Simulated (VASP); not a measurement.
# Re (P6_3/mmc) in VASP: notebook, part 2 of 2

VASP 6.6.1.

### 4 Single point, PBE

This run uses another cell than the first one, of 14.71 Å³/atom.

File INCAR:

```
PREC = Accurate
ENCUT = 520
EDIFF = 1E-6
ISMEAR = 0
SIGMA = 0.1
LREAL = False
LASPH = True
NELM = 60
ALGO = Fast
ISIF = 2
LWAVE = False
LCHARG = False
GGA = PE
NBANDS = 14
```

File KPOINTS:

```
Automatic mesh
0
Gamma
  18 18 10
```

File POSCAR:

```
Re
1.0
    2.7608000000      0.0000000000      0.0000000000
   -1.3804000000      2.3909229348      0.0000000000
    0.0000000000      0.0000000000      4.4582000000
Re
2
Direct
    0.3333333333      0.6666666667      0.2500000000
    0.6666666667      0.3333333333      0.7500000000
```

Potentials or basis: VASP PAW PBE potentials, release 64 (Re).

Launch:

```bash
$ cat potpaw_PBE.64/Re/POTCAR > POTCAR
$ mpirun -np 1 vasp_std > vasp.out
```

OUTCAR:

```text
PREC = Accurate
   ENCUT = 520
   EDIFF = 1E-6
   ISMEAR = 0
   LREAL = False
   LASPH = True
   NELM = 60
   ISIF = 2
   GGA = PE

 ion  position               nearest neighbor table
   1  0.333  0.667  0.250-   2 2.74   2 2.74   2 2.74   2 2.74   2 2.74   2 2.74
   2  0.667  0.333  0.750-   1 2.74   1 2.74   1 2.74   1 2.74   1 2.74   1 2.74

  LATTYP: Found a hexagonal cell.
 ALAT       =     2.7608000000
 C/A-ratio  =     1.6148217908

  Lattice vectors:

 A1 = (   2.7608000000,   0.0000000000,   0.0000000000)
 A2 = (  -1.3804000000,   2.3909229348,   0.0000000000)
 A3 = (   0.0000000000,   0.0000000000,   4.4582000000)

Analysis of symmetry for initial positions (statically):
=====================================================================
 Subroutine PRICEL returns:
 Original cell was already a primitive cell.

 Routine SETGRP: Setting up the symmetry group for a
 hexagonal supercell.

 Subroutine GETGRP returns: Found 24 space group operations
 (whereof 12 operations were pure point group operations)
 out of a pool of 24 trial point group operations.

[... 179 lines left out ...]
      5       6.3068      2.00000
      6       7.1428      2.00000
      7       7.1428      2.00000
      8       8.0722      0.00421
      9       8.0722      0.00421
     10       8.5029      0.00000
     11      11.2483      0.00000
     12      11.2483      0.00000
     13      17.9034      0.00000
     14      22.0331      0.00000
[... 377 lines left out ...]
      1       2.3042      2.00000
      2       2.4354      2.00000
      3       2.7563      2.00000
      4       5.5937      2.00000
      5       5.7987      2.00000
      6       6.5073      2.00000
      7       7.2591      2.00000
      8      11.0869      0.00000
      9      11.6848      0.00000
     10      11.9734      0.00000
     11      13.5210      0.00000
     12      16.2955      0.00000
     13      18.0715      0.00000
     14      19.1417      0.00000

 [... further k-points ...]

------------------------ aborting loop because EDIFF is reached ----------------------------------------

  FORCE on cell =-STRESS in cart. coord.  units (eV):
  Direction    XX          YY          ZZ          XY          YZ          ZX
  --------------------------------------------------------------------------------------
  -------------------------------------------------------------------------------------
  Total        1.0166953      1.0166953      1.0569131      0.0000000     -0.0000000     -0.0000000
  in kB       55.3530181     55.3530181     57.5426415      0.0000000     -0.0000000     -0.0000000
  external PRESSURE =      56.0828925 kB  Pullay stress =       0.0000000 kB

 VOLUME and BASIS-vectors are now :
 -----------------------------------------------------------------------------
  energy-cutoff  :      520.00
  volume of cell :       29.43
      direct lattice vectors                 reciprocal lattice vectors
     2.760800000  0.000000000  0.000000000     0.362213851  0.209124264  0.000000000
    -1.380400000  2.390922935  0.000000000     0.000000000  0.418248529  0.000000000
     0.000000000  0.000000000  4.458200000     0.000000000  0.000000000  0.224305774

 POSITION                                       TOTAL-FORCE (eV/Angst)
 -----------------------------------------------------------------------------------
     -0.00000      1.59395      1.11455         0.000000     -0.000000      0.000000
      1.38040      0.79697      3.34365        -0.000000      0.000000      0.000000
 -----------------------------------------------------------------------------------
    total drift:                               -0.000000      0.000000     -0.000000

  FREE ENERGIE OF THE ION-ELECTRON SYSTEM (eV)
  ---------------------------------------------------
  free  energy   TOTEN  =       -24.8467734557 eV

  energy  without entropy=      -24.8384944502  energy(sigma->0) =      -24.84263395
```

OSZICAR:

```text
N       E                     dE             d eps       ncg     rms          rms(c)
DAV:   1     0.202721760112E+02    0.20272E+02   -0.67988E+03 12412   0.124E+03
DAV:   2    -0.251764724590E+02   -0.45449E+02   -0.40134E+02 10096   0.281E+02
DAV:   3    -0.262347585332E+02   -0.10583E+01   -0.10280E+01  9830   0.456E+01
DAV:   4    -0.262449465896E+02   -0.10188E-01   -0.10164E-01  9404   0.294E+00
DAV:   5    -0.262451456831E+02   -0.19909E-03   -0.19906E-03  9796   0.739E-01    0.427E+01
RMM:   6    -0.251536664038E+02    0.10915E+01   -0.18704E-01  6539   0.210E+01    0.166E+01
RMM:   7    -0.248534323771E+02    0.30023E+00   -0.23603E+00  9350   0.219E+01    0.132E+00
RMM:   8    -0.248502409256E+02    0.31915E-02   -0.77467E-02  9148   0.394E+00    0.803E-01
RMM:   9    -0.248475291106E+02    0.27118E-02   -0.13505E-02  9723   0.741E-01    0.148E-01
RMM:  10    -0.248467089601E+02    0.82015E-03   -0.74092E-04  7516   0.104E+00    0.866E-02
RMM:  11    -0.248467734087E+02   -0.64449E-04   -0.14913E-03  9656   0.316E-01    0.121E-02
RMM:  12    -0.248467732878E+02    0.12089E-06   -0.10361E-04  9309   0.663E-02    0.485E-03
RMM:  13    -0.248467734557E+02   -0.16782E-06   -0.42607E-06  6559   0.286E-02
   1 F= -.24846773E+02 E0= -.24842634E+02  d E =-.827901E-02
```

stdout:

```text
POSCAR found type information on POSCAR Re
 POSCAR found :  1 types and       2 ions
 scaLAPACK will be used
 LDA part: xc-table for (Slater+PW92), standard interpolation
 POSCAR, INCAR and KPOINTS ok, starting setup
 FFT: planning ... GRIDC
 FFT: planning ... GRID_SOFT
 FFT: planning ... GRID
 WAVECAR not read
 entering main loop
```

Wall time 81 s (1 thread of Intel Xeon 6975P-C (Granite Rapids), shared host); peak memory 0.21 GiB.

Results:

| Quantity | Value |
| --- | --- |
| Free energy | -24.8468 eV |
| Pressure | 5.6 GPa |
| Band gap on the k mesh | zero (bands 7 and 8 overlap by 3.17 eV) |

Stress tensor (GPa, compression positive):
```
5.54 0.00 0.00
0.00 5.54 0.00
0.00 0.00 5.75
```

Levels at points of the mesh, in eV from the Fermi level:
```
           k point  band 3  band 4  band 5  band 6  band 7  band 8  band 9  band 10  band 11  band 12
(0.00, 0.00, 0.00)   -1.56   -1.56   -1.56   -0.73   -0.73    0.20    0.20     0.63     3.38     3.38
(0.50, 0.00, 0.00)   -5.23   -1.92   -1.72   -1.36   -0.58    3.98    4.38     4.51     6.07     7.09
(0.00, 0.00, 0.50)   -2.37   -2.37   -1.69   -1.69   -1.69   -1.69    2.56     2.56     2.56     2.56
(0.50, 0.00, 0.50)   -4.07   -4.07    0.41    0.41    0.94    0.94    4.29     4.29     4.79     4.79
```

Caveat: the cell stands under pressure; spin-orbit coupling is left out, which moves the levels of the heavy elements.

### 5 Single point, PBE

This run uses another cell than the first one, of 14.95 Å³/atom.

File INCAR:

```
PREC = Accurate
ENCUT = 520
EDIFF = 1E-7
ISMEAR = 0
SIGMA = 0.1
LREAL = F
LASPH = T
NELM = 80
ALGO = Normal
ISIF = 2
LWAVE = F
LCHARG = F
GGA = PE
NBANDS = 14
```

File KPOINTS:

```
regular mesh
0
Gamma
  18 18 10
```

File POSCAR:

```
Re
1.0
    2.7748870829      0.0000000000      0.0000000000
   -1.3874435415      2.4031227065      0.0000000000
    0.0000000000      0.0000000000      4.4841279362
Re
2
Direct
    0.3333333333      0.6666666667      0.2500000000
    0.6666666667      0.3333333333      0.7500000000
```

Launch:

```bash
$ cat potpaw_PBE.64/Re/POTCAR > POTCAR
$ mpirun -np 1 vasp_std > vasp.out
```

Run time: 84 s. Hardware: 1 thread of Intel Xeon 6975P-C (Granite Rapids), shared host; peak memory 0.22 GiB.

It converged, with:

```yaml
Free_energy: -24.8545 eV
Pressure: -0.5 GPa
Band_gap_on_the_k_mesh: zero (bands 7 and 8 overlap by 3.08 eV)
```

Stress tensor (GPa, compression positive):
```
-0.50  0.00  0.00
 0.00 -0.50  0.00
 0.00  0.00 -0.65
```

Levels at points of the mesh, in eV from the Fermi level:
```tsv
k point	band 4	band 5	band 6	band 7	band 8	band 9	band 10	band 11
(0.00, 0.00, 0.00)	-1.52	-1.52	-0.71	-0.71	0.21	0.21	0.59	3.30
(0.50, 0.00, 0.00)	-1.87	-1.71	-1.34	-0.58	3.89	4.27	4.41	5.93
(0.00, 0.00, 0.50)	-2.32	-1.65	-1.65	-1.65	-1.65	2.50	2.50	2.50
(0.50, 0.00, 0.50)	-3.98	0.41	0.41	0.91	0.91	4.19	4.19	4.68
```

Caveat: spin-orbit coupling is left out, which moves the levels of the heavy elements.

### 6 Overview

| cell | gap on the mesh (eV) | pressure (GPa) |
| --- | --- | --- |
| a = 2.718, b = 2.718, c = 4.393 Å, angles 90.0, 90.0, 120.0°, 2 atoms | none | 25.8 |
| a = 2.747, b = 2.747, c = 4.439 Å, angles 90.0, 90.0, 120.0°, 2 atoms | none | 11.5 |
| a = 2.761, b = 2.761, c = 4.458 Å, angles 90.0, 90.0, 120.0°, 2 atoms | none | 5.6 |
| a = 2.775, b = 2.775, c = 4.484 Å, angles 90.0, 90.0, 120.0°, 2 atoms | none | -0.5 |

Alike in all rows: task single point; level PBE; potentials or basis VASP PAW PBE potentials, release 64 (Re); no spin polarisation; k mesh 18 × 18 × 10; cutoff (eV) 520; smearing gaussian 0.1 eV.

Caveats: spin-orbit coupling is left out, which moves the levels of the heavy elements; the cell stands under pressure (at least some runs).

Absolute energies hang on the potentials; compare differences alone.
